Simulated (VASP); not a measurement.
# GaN in VASP: single point with PBE+D4

Aim: the single point of GaN with PBE+D4.

All numbers are computed with VASP 6.6.1; they aren't measurements. Logs are shortened: lines on timing, memory, paths and dates and some standing lists are left out, and cuts for length are marked.

## 1. The cell of the first run

The cell holds a slab with vacuum, 2 atoms: a = 3.259 Å, b = 3.259 Å, c = 21.320 Å, α = 90.00°, β = 90.00°, γ = 120.00°.

## 2. Single point, PBE+D4

The input, INCAR:

```
SYSTEM = GaN
PREC = Accurate ; ENCUT = 520
EDIFF = 1E-6 ; ISMEAR = 0
SIGMA = 0.04 ; LREAL = .FALSE.
LASPH = .TRUE. ; NELM = 120
ALGO = Normal ; ISIF = 2
LWAVE = .FALSE. ; LCHARG = .FALSE.
LDIPOL = .TRUE. ; IDIPOL = 3
DIPOL = 0.5 0.5 0.655 ; GGA = PE
IVDW = 13 ; NBANDS = 16
GGA_COMPAT = .FALSE. ; NELMDL = -8
```

The input, KPOINTS:

```
Automatic mesh
0
G
  12 12 1
  0 0 0
```

The input, POSCAR:

```
GaN
1.0
    3.2593666349      0.0000000000      0.0000000000
   -1.6296833174      2.8226943061      0.0000000000
    0.0000000000      0.0000000000     21.3200000000
Ga N
1 1
Direct
    0.3333333333      0.6666666667      0.6546971968
    0.6666666667      0.3333333333      0.6561409041
```

Potentials or basis: VASP PAW PBE potentials, release 64 (Ga_d, N).

Run with:

```bash
cat potpaw_PBE.64/Ga_d/POTCAR potpaw_PBE.64/N/POTCAR > POTCAR
mpirun -np 1 vasp_std > vasp.out
```

OUTCAR:

```text
SYSTEM = GaN
   PREC = Accurate
   ENCUT = 520
   EDIFF = 1E-6
   ISMEAR = 0
   LREAL = .FALSE.
   LASPH = .TRUE.
   NELM = 120
   ISIF = 2
   GGA = PE
   IVDW = 13
   NELMDL = -8

 ion  position               nearest neighbor table
   1  0.333  0.667  0.655-   2 1.88   2 1.88   2 1.88
   2  0.667  0.333  0.656-   1 1.88   1 1.88   1 1.88

  LATTYP: Found a hexagonal cell.
 ALAT       =     3.2593666349
 C/A-ratio  =     6.5411481396

  Lattice vectors:

 A1 = (   3.2593666349,   0.0000000000,   0.0000000000)
 A2 = (  -1.6296833174,   2.8226943061,   0.0000000000)
 A3 = (   0.0000000000,   0.0000000000,  21.3200000000)

Analysis of symmetry for initial positions (statically):
=====================================================================
 Subroutine PRICEL returns:
 Original cell was already a primitive cell.

 Routine SETGRP: Setting up the symmetry group for a
 hexagonal supercell.

 Subroutine GETGRP returns: Found  6 space group operations
 (whereof  6 operations were pure point group operations)
 out of a pool of 24 trial point group operations.

The static configuration has the point symmetry C_3v.

Analysis of symmetry for dynamics (positions and initial velocities):
=====================================================================
 Subroutine PRICEL returns:
 Original cell was already a primitive cell.

 Routine SETGRP: Setting up the symmetry group for a
 hexagonal supercell.

 Subroutine GETGRP returns: Found  6 space group operations
 (whereof  6 operations were pure point group operations)
 out of a pool of 24 trial point group operations.

The dynamic configuration has the point symmetry C_3v.

 Subroutine INISYM returns: Found  6 space group operations
 (whereof  6 operations are pure point group operations),
 and found     1 'primitive' translations

----------------------------------------------------------------------------------------

                                     Primitive cell

  volume of cell :     196.1482

  direct lattice vectors                    reciprocal lattice vectors
     3.259366635  0.000000000  0.000000000     0.306808074  0.177135724  0.000000000
    -1.629683317  2.822694306  0.000000000     0.000000000  0.354271448  0.000000000
     0.000000000  0.000000000 21.320000000     0.000000000  0.000000000  0.046904315
[... 81 lines left out ...]
   NSW    =      0    number of steps for IOM
   IBRION =     -1    ionic relax: 0-MD 1-quasi-New 2-CG
   NFREE  =      0    steps in history (QN), initial steepest desc. (CG)
   ISIF   =      2    stress and relaxation
   ISYM   =      2    0-nonsym 1-usesym 2-fastsym
   POTIM  = 0.5000    time-step for ionic-motion
   TEBEG  =    0.0;   TEEND  =   0.0 temperature during run
   PSTRESS=    0.0 pullay stress
   NELECT =      18.0000    total number of electrons
   NUPDOWN=      -1.0000    fix difference up-down
   EMIN   =  10.00;   EMAX   =-10.00  energy-range for DOS
   EFERMI =   0.00;   METHOD = LEGACY
   ISMEAR =     0;   SIGMA  =   0.04  broadening in eV -4-tet -1-fermi 0-gaus
   EFERMI_NEDOS =   21; number of points for ismear=-14 and -15
   IALGO  =     38    algorithm
   IMIX   =      4    mixing-type and parameters
     AMIX     =   0.40;   BMIX     =  1.00
     AMIX_MAG =   1.60;   BMIX_MAG =  1.00
  volume/ion in A,a.u.               =      98.07       661.84
  Fermi-wavevector in a.u.,A,eV,Ry     =   0.738421  1.395414  7.418796  0.545266
  Thomas-Fermi vector in A             =   1.832340
   LORBIT       =      0    0 simple, 1 ext, 2 COOP (PROOUT), +10 PAW based schemes
   GGA     = PE    functional components
   LHFCALC =     F    Hartree Fock is set to
   AEXX    =    0.0000 exact exchange contribution
   IVDW    =    13    specifies the selected vdW correction
   LEPSILON=     F    determine dielectric tensor
   LRPA    =     F    only Hartree local field effects (RPA)
 non-spin polarized calculation
 Gauss-broadening in eV      SIGMA  =   0.04
  energy-cutoff  :      520.00
  volume of cell :      196.15
 maximum number of plane-waves:      5358
   NGX = 13   NGY = 13   NGZ = 79

 dipolmoment           0.000000      0.000000     -0.000001 electrons x Angstroem

 number of electron      17.9999993 magnetization

 dipolmoment           0.000000      0.000000      0.008862 electrons x Angstroem

 Free energy of the ion-electron system (eV)
  ---------------------------------------------------
  ext. energy  EPLUGINS =         0.00000000
  ---------------------------------------------------
  free energy    TOTEN  =       -11.42965294 eV

  energy without entropy =      -11.42965294  energy(sigma->0) =      -11.42965294

 E-fermi :  -3.8967     XC(G=0):  -2.0561

 val. band max:       -4.1084476194   @ k =   0.3333   0.3333   0.0000
 cond. band min:      -2.2250326940   @ k =   0.0000   0.0000   0.0000
 fundamental gap:      1.8834149254
 Fermi energy:        -3.8966818056

 k-point     1 :       0.0000    0.0000    0.0000
  band No.  band energies     occupation
      1     -19.2097      2.00000
      2     -17.5313      2.00000
      3     -17.5313      2.00000
      4     -17.3487      2.00000
      5     -17.3487      2.00000
      6     -16.6442      2.00000
[... 338 lines left out ...]
      3     -17.4361      2.00000
      4     -17.3943      2.00000
      5     -17.2716      2.00000
      6     -15.1515      2.00000
[... 8 lines left out ...]
     15       6.8628      0.00000
     16       7.1513      0.00000

------------------------ aborting loop because EDIFF is reached ----------------------------------------

 vacuum level on the upper side and lower side of the slab       (xc-potential included)        -0.089        -0.261

  DFT-D4 for vdW energy calculation

  Edisp (eV):   -0.30505

  FORCE on cell =-STRESS in cart. coord.  units (eV):
  Direction    XX          YY          ZZ          XY          YZ          ZX
  --------------------------------------------------------------------------------------
  -------------------------------------------------------------------------------------
  Total      -1.91411    -1.91411    -0.01716    -0.00000     0.00000     0.00000
  in kB     -15.63479   -15.63479    -0.14016    -0.00000     0.00000     0.00000
  external pressure =      -10.47 kB  Pullay stress =        0.00 kB

 VOLUME and BASIS-vectors are now :
 -----------------------------------------------------------------------------
  energy-cutoff  :      520.00
  volume of cell :      196.15
      direct lattice vectors                 reciprocal lattice vectors
     3.259366635  0.000000000  0.000000000     0.306808074  0.177135724  0.000000000
    -1.629683317  2.822694306  0.000000000     0.000000000  0.354271448  0.000000000
     0.000000000  0.000000000 21.320000000     0.000000000  0.000000000  0.046904315

 POSITION                                       TOTAL-FORCE (eV/Angst)
 -----------------------------------------------------------------------------------
     -0.00000      1.88180     13.95814         0.000000     -0.000000      0.117057
      1.62968      0.94090     13.98892         0.000000      0.000000     -0.117057
 -----------------------------------------------------------------------------------
    total drift:                                0.000005     -0.000002      0.000048

  FREE ENERGIE OF THE ION-ELECTRON SYSTEM (eV)
  ---------------------------------------------------
  free  energy   TOTEN  =       -11.7346981376 eV

  energy  without entropy=      -11.7346981376  energy(sigma->0) =      -11.73469814

 vacuum level on the upper side and lower side of the slab         1.135         0.960
```

OSZICAR:

```text
N       E                     dE             d eps       ncg     rms          rms(c)
DAV:   1     0.114450341588E+03    0.11445E+03   -0.75706E+03   624   0.918E+02
DAV:   2     0.569423609618E+01   -0.10876E+03   -0.99868E+02   752   0.221E+02
DAV:   3    -0.133856620931E+02   -0.19080E+02   -0.18848E+02   728   0.872E+01
[... 17 lines left out ...]
DAV:  21    -0.114296241005E+02   -0.44035E-04   -0.37469E-06   680   0.213E-02    0.104E-03
DAV:  22    -0.114296476909E+02   -0.23590E-04   -0.16631E-06   584   0.612E-03    0.266E-03
DAV:  23    -0.114296499270E+02   -0.22361E-05   -0.11930E-07   544   0.298E-03    0.128E-03
DAV:  24    -0.114296521202E+02   -0.21932E-05   -0.82765E-08   488   0.160E-03    0.225E-04
DAV:  25    -0.114296529378E+02   -0.81759E-06   -0.41450E-08   544   0.266E-03
   1 F= -.11734698E+02 E0= -.11734698E+02  d E =-.210745E-15
```

stdout:

```text
POSCAR found type information on POSCAR GaN
 POSCAR found :  2 types and       2 ions
 scaLAPACK will be used
 LDA part: xc-table for (Slater+PW92), standard interpolation
 POSCAR, INCAR and KPOINTS ok, starting setup
 FFT: planning ... GRIDC
 FFT: planning ... GRID_SOFT
 FFT: planning ... GRID
 WAVECAR not read
 entering main loop
```

It took 2.2 min on 1 thread of Intel Xeon 8481C, shared host; peak memory 0.31 GiB.

Results:

* Free energy: -11.7347 eV
* Largest force: 0.117 eV/Å
* Band gap on the k mesh: 1.88 eV (least direct gap 2.29 eV)
* Dispersion energy per atom: -0.153 eV

Forces in eV/Å, atoms in the order of the input:
```
Ga   0.000  0.000  0.117
N    0.000  0.000 -0.117
```

Levels at points of the mesh, in eV from the valence-band top:
| k point | band 5 | band 6 | band 7 | band 8 | band 9 | band 10 | band 11 | band 12 | band 13 | band 14 |
| --- | --- | --- | --- | --- | --- | --- | --- | --- | --- | --- |
| (0.00, 0.00, 0.00) | -13.24 | -12.54 | -2.44 | -0.41 | -0.41 | 1.88 | 4.75 | 5.09 | 5.54 | 6.00 |
| (0.50, 0.00, 0.00) | -13.16 | -11.37 | -5.99 | -2.07 | -0.32 | 4.63 | 4.93 | 8.08 | 9.08 | 9.39 |
